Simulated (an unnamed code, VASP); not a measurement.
## KF: VASP beside the unnamed code

```xyz
8
Lattice="3.7847 -0.0020 0.0022 -1.8941 3.2765 0.0051 0.0073 0.0243 12.8508" Properties=species:S:1:pos:R:3 pbc="T T T"
K     0.0019    2.1899    3.2167
K     1.8961    1.1088    9.6412
K    -0.0037   -0.0020   -0.0004
K     0.0073    0.0139    6.4256
F     0.0050    2.1988    8.0144
F     1.8898    1.0908    1.5873
F     0.0018    2.2043   11.2705
F     1.8990    1.1036    4.8444
```

Change from the starting cell: cell x1, atoms moved at random (sigma 0.1 Å) and cell strained at random (1.5 %), then relaxed without symmetry.

Alike in both runs: functional PBE; k mesh 6 × 6 × 1; occupations gaussian, width 0.1 eV; no spin polarisation.

The unnamed code relaxed the structure, and its values are those at the end. VASP's run is a single point on that final structure, the one shown.

```csv
,VASP,unnamed code
version,VASP 6.6.1,unnamed code
potentials or method,"VASP PAW PBE potentials, release 64 (K_sv, F)","scalar-relativistic, plane waves, PAW"
plane-wave cutoff (eV),520,420
valence electrons in the cell,64,64
```

The unnamed code gave:

| Property | Result |
| --- | --- |
| gap on the k mesh at the Fermi level (eV) | 5.73 |
| least direct gap on the mesh (eV) | 5.73 |
| pressure (GPa) | 0.0 |

Question: Estimate VASP's values.

Answer: gap on the k mesh at the Fermi level (eV): 5.72; least direct gap on the mesh (eV): 5.72; pressure (GPa): 0.0.

The functional is the same, so the differences come from potentials, cutoffs and numerics.

The k mesh is coarse, so the values compare programs but aren't converged.

Cost of the runs:

|  | VASP | unnamed code |
| --- | --- | --- |
| wall time | not given | 53 s |
| run on | 1 core | 1 thread |
| processor | Intel Xeon Platinum 8259CL (Skylake/Cascade Lake) | Arm Neoverse V2 |
| launch command | `mpirun -np 1 vasp_std > vasp.out` | `dft run input.yaml --threads 1 --pin off --max-ram 2560MiB --backend cpu --events-out ev --progress --plain --runs-dir out` |

Each time is that of a single run on a shared host, so it is rough. The unnamed code's time covers its whole relaxation, of 5 steps. The unnamed code was a development build. These times show the scale of the cost.
